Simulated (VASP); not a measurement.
Wanted: the native input for a VASP 6.6.1 run.

```
Task                   : single point
Functional             : PBEsol
Potentials or basis    : VASP PAW PBE potentials, release 64 (Mg, S)
Cutoff                 : 600 eV
k mesh                 : 6 × 6 × 6
Occupations            : gaussian, width 0.02 eV
Spin                   : no spin polarisation
Dipole correction      : no
Further INCAR settings : ALGO = Normal; EDIFF = 1e-06; NBANDS = 11
```

The structure of MgS lies in POSCAR:

```
MgS
1.0
    0.0000000000      2.8082549837      2.8680870604
    2.8082549837      0.0000000000      2.8680870604
    2.8082549837      2.8082549837      0.0000000000
Mg S
1 1
Direct
    0.0000000000      0.0000000000      0.0000000000
    0.2500000000      0.2500000000      0.2500000000
```

This cell differs from its parent crystal: strained cell.

One way to write it, as run:

INCAR

```
PREC = Accurate
ENCUT = 600
EDIFF = 1E-6
ISMEAR = 0
SIGMA = 0.02
LREAL = False
LASPH = True
NELM = 120
ALGO = Normal
ISIF = 2
LWAVE = False
LCHARG = False
GGA = PS
NBANDS = 11
GGA_COMPAT = False
```

KPOINTS

```
Automatic mesh
0
Gamma
  6 6 6
```

Potentials or basis: VASP PAW PBE potentials, release 64 (Mg, S).

Launch:

```sh
$ cat potpaw_PBE.64/Mg/POTCAR potpaw_PBE.64/S/POTCAR > POTCAR
$ mpirun -np 1 vasp_std > vasp.out
```

Results of the run:

```yaml
Pressure: -0.2 GPa
Band_gap_on_the_k_mesh: 3.29 eV
```

Caveat: the cell differs from its parent crystal (strained cell); the PAW data sets were made with another functional, which shifts forces and pressure a little.

Run time: 24 s on 1 thread of Intel(R) Xeon(R) Processor (Emerald Rapids), on a shared host, peak memory 0.18 GiB.
